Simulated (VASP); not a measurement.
# AlN (P6_3mc) in VASP: a series of runs, part 2 of 3

VASP 6.6.1. The steps go on from the part before.

**3. Single point, r2SCAN (10.72 Å³/atom)**

This run uses another cell than the first one, of 10.72 Å³/atom.

POSCAR

```
AlN
1.0
    3.1358486983      0.0000000000      0.0000000000
   -1.5679243492      2.7157246351      0.0000000000
    0.0000000000      0.0000000000      5.0329256394
Al N
2 2
Direct
    0.3333333333      0.6666666667     -0.0006309282
    0.6666666667      0.3333333333      0.4993690718
    0.3333333333      0.6666666667      0.3806309282
    0.6666666667      0.3333333333      0.8806309282
```

INCAR.step1

```
ALGO = Normal
EDIFF = 1E-4
ENCUT = 520
GGA = PE
ISMEAR = 0
LASPH = True
LCHARG = False
LREAL = False
LWAVE = True
NBANDS = 16
NELM = 60
PREC = Accurate
SIGMA = 0.02
```

INCAR.step2

```
ALGO = Normal
EDIFF = 1E-7
ENCUT = 520
ISIF = 2
ISMEAR = 0
ISTART = 1
LASPH = True
LCHARG = False
LMIXTAU = True
LREAL = False
LWAVE = False
METAGGA = R2SCAN
NBANDS = 16
NELM = 60
PREC = Accurate
SIGMA = 0.02
```

KPOINTS

```
k-points
0
Gamma
  12 12 6
```

Potentials or basis: VASP PAW PBE potentials, release 64 (Al, N).

Run with:

```
$ cat potpaw_PBE.64/Al/POTCAR potpaw_PBE.64/N/POTCAR > POTCAR
$ cp INCAR.step1 INCAR
$ mpirun -np 1 vasp_std > vasp.out
$ cp INCAR.step2 INCAR
$ mpirun -np 1 vasp_std > vasp.out
```

OUTCAR:

```text
EDIFF = 1E-7
   ENCUT = 520
   ISIF = 2
   ISMEAR = 0
   ISTART = 1
   LASPH = True
   LREAL = False
   METAGGA = R2SCAN
   NELM = 60
   PREC = Accurate

 ion  position               nearest neighbor table
   1  0.333  0.667  0.999-   4 1.91   4 1.91   4 1.91   3 1.92   2 3.10   2 3.10   2 3.10   2 3.10
                             2 3.10   2 3.10
   2  0.667  0.333  0.499-   3 1.91   3 1.91   3 1.91   4 1.92   1 3.10   1 3.10   1 3.10   1 3.10
                             1 3.10   1 3.10
   3  0.333  0.667  0.381-   2 1.91   2 1.91   2 1.91   1 1.92
   4  0.667  0.333  0.881-   1 1.91   1 1.91   1 1.91   2 1.92

  LATTYP: Found a hexagonal cell.
 ALAT       =     3.1358486983
 C/A-ratio  =     1.6049644366

  Lattice vectors:

 A1 = (   3.1358486983,   0.0000000000,   0.0000000000)
 A2 = (  -1.5679243492,   2.7157246351,   0.0000000000)
 A3 = (   0.0000000000,   0.0000000000,   5.0329256394)

Analysis of symmetry for initial positions (statically):
=====================================================================
 Subroutine PRICEL returns:
 Original cell was already a primitive cell.

 Routine SETGRP: Setting up the symmetry group for a
 hexagonal supercell.

 Subroutine GETGRP returns: Found 12 space group operations
 (whereof  6 operations were pure point group operations)
 out of a pool of 24 trial point group operations.

The static configuration has the point symmetry C_3v.
 The point group associated with its full space group is C_6v.

Analysis of symmetry for dynamics (positions and initial velocities):
=====================================================================
 Subroutine PRICEL returns:
 Original cell was already a primitive cell.

[... 124 lines left out ...]
   NUPDOWN=      -1.0000    fix difference up-down
   EMIN   =  10.00;   EMAX   =-10.00  energy-range for DOS
   EFERMI =   0.00;   METHOD = LEGACY
   ISMEAR =     0;   SIGMA  =   0.02  broadening in eV -4-tet -1-fermi 0-gaus
   EFERMI_NEDOS =   21; number of points for ismear=-14 and -15
   IALGO  =     38    algorithm
   IMIX   =      4    mixing-type and parameters
     AMIX     =   0.40;   BMIX     =  1.00
     AMIX_MAG =   1.60;   BMIX_MAG =  1.00
  volume/ion in A,a.u.               =      10.72        72.31
  Fermi-wavevector in a.u.,A,eV,Ry     =   1.178766  2.227545 18.905159  1.389490
  Thomas-Fermi vector in A             =   2.315089
   LORBIT       =      0    0 simple, 1 ext, 2 COOP (PROOUT), +10 PAW based schemes
   METAGGA = R2SCAN    functional components
   LHFCALC =     F    Hartree Fock is set to
   AEXX    =    0.0000 exact exchange contribution
   IVDW    =     0    specifies the selected vdW correction
   LEPSILON=     F    determine dielectric tensor
   LRPA    =     F    only Hartree local field effects (RPA)
 non-spin polarized calculation
 Gauss-broadening in eV      SIGMA  =   0.02
  energy-cutoff  :      520.00
  volume of cell :       42.86
 maximum number of plane-waves:      1182
 NGX is ok and might be reduce to    24

 number of electron      15.9999998 magnetization

 Free energy of the ion-electron system (eV)
  ---------------------------------------------------
  ext. energy  EPLUGINS =         0.00000000
  ---------------------------------------------------
  free energy    TOTEN  =       -38.43130302 eV

  energy without entropy =      -38.43130302  energy(sigma->0) =      -38.43130302

 E-fermi :   5.7931     XC(G=0): -11.2831

 val. band max:        5.6291632862   @ k =   0.0000   0.0000   0.0000
 cond. band min:      10.2862646414   @ k =   0.0000   0.0000   0.0000
 fundamental gap:      4.6571013552
 Fermi energy:         5.7930587329

 k-point     1 :       0.0000    0.0000    0.0000
  band No.  band energies     occupation
      1     -10.1634      2.00000
      2      -8.1375      2.00000
      3      -0.3019      2.00000
      4       4.7777      2.00000
      5       4.7777      2.00000
      6       5.4273      2.00000
[... 433 lines left out ...]
      3       0.7735      2.00000
      4       1.7187      2.00000
      5       2.3231      2.00000
      6       3.8704      2.00000
[... 8 lines left out ...]
     15      18.8176      0.00000
     16      20.7496      0.00000

 [... further k-points ...]
[... 5 lines left out ...]
  --------------------------------------------------------------------------------------
  -------------------------------------------------------------------------------------
  Total       -1.6778426     -1.6778426     -1.6695069      0.0000000      0.0000000      0.0000000
  in kB      -62.7191924    -62.7191924    -62.4075970      0.0000000      0.0000000      0.0000000
  external PRESSURE =     -62.6153273 kB  Pullay stress =       0.0000000 kB

 VOLUME and BASIS-vectors are now :
 -----------------------------------------------------------------------------
  energy-cutoff  :      520.00
  volume of cell :       42.86
      direct lattice vectors                 reciprocal lattice vectors
     3.135848698  0.000000000  0.000000000     0.318892937  0.184112923  0.000000000
    -1.567924349  2.715724635  0.000000000     0.000000000  0.368225846  0.000000000
     0.000000000  0.000000000  5.032925639     0.000000000  0.000000000  0.198691590

 POSITION                                       TOTAL-FORCE (eV/Angst)
 -----------------------------------------------------------------------------------
     -0.00000      1.81048      5.02975        -0.000000     -0.000000      0.003851
      1.56792      0.90524      2.51329         0.000000     -0.000000      0.003851
     -0.00000      1.81048      1.91569        -0.000000      0.000000     -0.003851
      1.56792      0.90524      4.43215         0.000000     -0.000000     -0.003851
 -----------------------------------------------------------------------------------
    total drift:                               -0.000000     -0.000000     -0.024829

  FREE ENERGIE OF THE ION-ELECTRON SYSTEM (eV)
  ---------------------------------------------------
  free  energy   TOTEN  =       -38.4313030193 eV

  energy  without entropy=      -38.4313030193  energy(sigma->0) =      -38.43130302
```

OUTCAR.step1:

```text
EDIFF = 1E-4
   ENCUT = 520
   GGA = PE
   ISMEAR = 0
[... 690 lines left out ...]
     -0.00000      1.81048      5.02975        -0.000000      0.000000     -0.001212
      1.56792      0.90524      2.51329         0.000000      0.000000     -0.001212
     -0.00000      1.81048      1.91569         0.000000      0.000000      0.001212
      1.56792      0.90524      4.43215        -0.000000     -0.000000      0.001212
 -----------------------------------------------------------------------------------
    total drift:                               -0.000000     -0.000000      0.000420

  FREE ENERGIE OF THE ION-ELECTRON SYSTEM (eV)
  ---------------------------------------------------
  free  energy   TOTEN  =       -29.7790855575 eV

  energy  without entropy=      -29.7790855575  energy(sigma->0) =      -29.77908556
```

OSZICAR.step1:

```text
N       E                     dE             d eps       ncg     rms          rms(c)
DAV:   1     0.435142906213E+02    0.43514E+02   -0.72360E+03  2432   0.893E+02
DAV:   2    -0.306771716559E+02   -0.74191E+02   -0.67459E+02  3472   0.187E+02
DAV:   3    -0.344077626764E+02   -0.37306E+01   -0.37165E+01  3056   0.431E+01
DAV:   4    -0.344314735604E+02   -0.23711E-01   -0.23709E-01  3016   0.392E+00
DAV:   5    -0.344317851843E+02   -0.31162E-03   -0.31162E-03  3096   0.451E-01    0.120E+01
DAV:   6    -0.297632063466E+02    0.46686E+01   -0.10692E+01  2928   0.235E+01    0.410E+00
DAV:   7    -0.297908944035E+02   -0.27688E-01   -0.65155E-01  2632   0.568E+00    0.291E+00
DAV:   8    -0.297838490728E+02    0.70453E-02   -0.62901E-02  2704   0.231E+00    0.633E-01
DAV:   9    -0.297785279580E+02    0.53211E-02   -0.12520E-02  3248   0.826E-01    0.254E-01
DAV:  10    -0.297791731434E+02   -0.64519E-03   -0.23907E-03  2624   0.307E-01    0.139E-01
DAV:  11    -0.297790855575E+02    0.87586E-04   -0.18184E-04  2312   0.104E-01
   1 F= -.29779086E+02 E0= -.29779086E+02  d E =-.187342E-36
```

It took 84 s on 1 thread of Intel Xeon 8481C, shared host; peak memory 0.19 GiB.

What came out:

```yaml
Free_energy: -38.4313 eV
Pressure: -6.3 GPa
Largest_force: 0.004 eV/Å
Band_gap_on_the_k_mesh: 4.66 eV
```

Forces in eV/Å, atoms in the order of the input:
```
Al   0.000  0.000  0.004
Al   0.000  0.000  0.004
N    0.000  0.000 -0.004
N    0.000  0.000 -0.004
```

Caveat: the cell stands under tension; the PAW data sets were made with another functional, which shifts forces and pressure a little. A k mesh can miss the band edges.

**4. Single point, r2SCAN**

This run uses another cell than the first one, of 10.40 Å³/atom.

POSCAR

```
AlN
1.0
    3.1067000471      0.0000000000      0.0000000000
   -1.5533500236      2.6904811628      0.0000000000
    0.0000000000      0.0000000000      4.9784579302
Al N
2 2
Direct
    0.3333333333      0.6666666667     -0.0008029848
    0.6666666667      0.3333333333      0.4991970152
    0.3333333333      0.6666666667      0.3808029848
    0.6666666667      0.3333333333      0.8808029848
```

INCAR.step1

```
ALGO     = Normal         # electronic algorithm
EDIFF    = 1E-4           # SCF threshold, eV
ENCUT    = 520            # plane-wave cutoff, eV
GGA      = PE             # functional
ISMEAR   = 0              # smearing method
LASPH    = True           # aspherical terms in the spheres
LCHARG   = False          # write CHGCAR
LREAL    = False          # projectors in reciprocal space
LWAVE    = True           # write WAVECAR
NBANDS   = 16             # bands
NELM     = 80             # most SCF steps
PREC     = Accurate       # precision mode
SIGMA    = 0.02           # smearing width, eV
```

INCAR.step2

```
ALGO     = Normal         # electronic algorithm
EDIFF    = 1E-6           # SCF threshold, eV
ENCUT    = 520            # plane-wave cutoff, eV
ISIF     = 2              # what is computed and relaxed
ISMEAR   = 0              # smearing method
ISTART   = 1            
LASPH    = True           # aspherical terms in the spheres
LCHARG   = False          # write CHGCAR
LMIXTAU  = True         
LREAL    = False          # projectors in reciprocal space
LWAVE    = False          # write WAVECAR
METAGGA  = R2SCAN         # meta-GGA
NBANDS   = 16             # bands
NELM     = 80             # most SCF steps
PREC     = Accurate       # precision mode
SIGMA    = 0.02           # smearing width, eV
```

KPOINTS is that of step 3.

Run with:

```
$ cat potpaw_PBE.64/Al/POTCAR potpaw_PBE.64/N/POTCAR > POTCAR
$ cp INCAR.step1 INCAR
$ mpirun -np 1 vasp_std > vasp.out
$ cp INCAR.step2 INCAR
$ mpirun -np 1 vasp_std > vasp.out
```

Wall time 80 s (1 thread of Intel Xeon 8481C, shared host); peak memory 0.19 GiB.

The run converged. Its results:

| Item | Value |
| --- | --- |
| Free energy | -38.4565 eV |
| Pressure | -0.4 GPa |
| Band gap on the k mesh | 4.92 eV |

Forces in eV/Å, atoms in the order of the input:
```
Al   0.000  0.000 -0.003
Al   0.000  0.000 -0.003
N    0.000  0.000  0.003
N    0.000  0.000  0.003
```

Levels at points of the mesh, in eV from the valence-band top:
| k point | band 6 | band 7 | band 8 | band 9 | band 10 | band 11 |
| --- | --- | --- | --- | --- | --- | --- |
| (0.00, 0.00, 0.00) | -0.22 | -0.22 | 0.00 | 4.92 | 7.54 | 11.62 |
| (0.50, 0.00, 0.00) | -2.14 | -1.77 | -0.71 | 6.45 | 6.56 | 9.05 |
| (0.00, 0.00, 0.50) | -0.56 | -0.56 | -0.56 | 7.26 | 7.26 | 11.32 |
| (0.50, 0.00, 0.50) | -1.50 | -1.39 | -1.39 | 6.00 | 6.00 | 10.15 |

Caveat: the PAW data sets were made with another functional, which shifts forces and pressure a little.

[end of part 2 of 3]
